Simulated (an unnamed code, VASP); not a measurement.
**SnO: VASP beside the unnamed code**

File INCAR:

```
SYSTEM = SnO
PREC = Accurate ; ENCUT = 520
EDIFF = 1E-6 ; ISMEAR = 0
SIGMA = 0.15 ; LREAL = .FALSE.
LASPH = .TRUE. ; NELM = 100
ALGO = Normal ; ISIF = 2
LWAVE = .FALSE. ; LCHARG = .FALSE.
GGA = PS ; NBANDS = 50
```

KPOINTS

```
Automatic mesh
0
G
  10 10 4
  0 0 0
```

File POSCAR:

```
SnO
1.0
    2.7375383203     -2.6433924309      0.0000000000
    2.7375383203      2.6433924309      0.0000000000
    0.0000000000      0.0000000000      9.4948200140
Sn O
4 4
Direct
    0.9991897041      0.0008102959      0.9998622097
    0.0008102959      0.9991897041      0.4998622097
    0.5008102959      0.4991897041      0.2571377902
    0.4991897041      0.5008102959      0.7571377902
    0.0007797023      0.4992202976      0.3785000000
    0.9992202976      0.5007797024      0.8785000000
    0.5007797024      0.9992202976      0.3785000000
    0.4992202976      0.0007797023      0.8785000000
```

Input for the unnamed code:

```yaml
crystal:
  lattice:
    - [2.7375383203, -2.6433924309, 0.0]
    - [2.7375383203, 2.6433924309, 0.0]
    - [0.0, 0.0, 9.494820014]
  atoms:
    - { symbol: Sn, position: [0.9991897041, 0.0008102959, 0.9998622097] }
    - { symbol: Sn, position: [0.0008102959, 0.9991897041, 0.4998622097] }
    - { symbol: Sn, position: [0.5008102959, 0.4991897041, 0.2571377902] }
    - { symbol: Sn, position: [0.4991897041, 0.5008102959, 0.7571377902] }
    - { symbol: O, position: [0.0007797023, 0.4992202976, 0.3785] }
    - { symbol: O, position: [0.9992202976, 0.5007797024, 0.8785] }
    - { symbol: O, position: [0.5007797024, 0.9992202976, 0.3785] }
    - { symbol: O, position: [0.4992202976, 0.0007797023, 0.8785] }
basis:
  ecutwfc: 420
kpoints:
  mp_grid: { grid: [10, 10, 4] }
hamiltonian:
  xc: pbesol
scf:
  occupations: { method: gaussian, width: 0.15 }
output:
  forces: true
  stress: true
  eigenvalues: true
  write_density: true
  write_potential: true
  elf: true
  volumetric_format: npy
```

Change from the starting cell: strain +0.0175 x Voigt [1, -1, 0, 0, 0, 0], atoms carried along.

Alike in both runs: task single point; functional PBEsol; k mesh 10 × 10 × 4; occupations gaussian, width 0.15 eV; no spin polarisation.

|  | VASP | unnamed code |
| --- | --- | --- |
| version | VASP 6.6.1 | unnamed code |
| potentials or method | VASP PAW PBE potentials, release 64 (Sn_d, O) | scalar-relativistic, plane waves, PAW |
| plane-wave cutoff (eV) | 520 | 420 |
| valence electrons in the cell | 80 | 80 |

The unnamed code gave:

* gap on the k mesh at the Fermi level (eV): none
* pressure (GPa): 0.1
* traceless stress, the component that is largest in VASP (GPa): 3.01
* rms of the force components (eV/Å): 0.003

Estimate VASP's values.

gap on the k mesh at the Fermi level (eV): none; pressure (GPa): 0.3; traceless stress, the component that is largest in VASP (GPa): 2.99; rms of the force components (eV/Å): 0.037.

VASP's potentials were made for PBE, not for PBEsol. Atom by atom the forces differ by 0.035 eV/Å (rms over components). A gap of «none» marks a metal or a gap that the smearing closes.

How long it took:

|  | VASP | unnamed code |
| --- | --- | --- |
| wall time | not given | 64 s |
| run on | 1 core | 2 threads |
| processor | Intel Xeon Platinum 8488C (Sapphire Rapids) | AMD EPYC (Zen 3) |
| launch command | `mpirun -np 1 vasp_std > vasp.out` | `dft run input.yaml --threads 2 --pin off --max-ram 5120MiB --backend cpu --events-out ev --progress --plain --runs-dir out` |

Each time is that of a single run on a host shared with other jobs, which can slow it. A run may also have computed things that aren't shown. The unnamed code was a development build. These times show the scale of the cost.
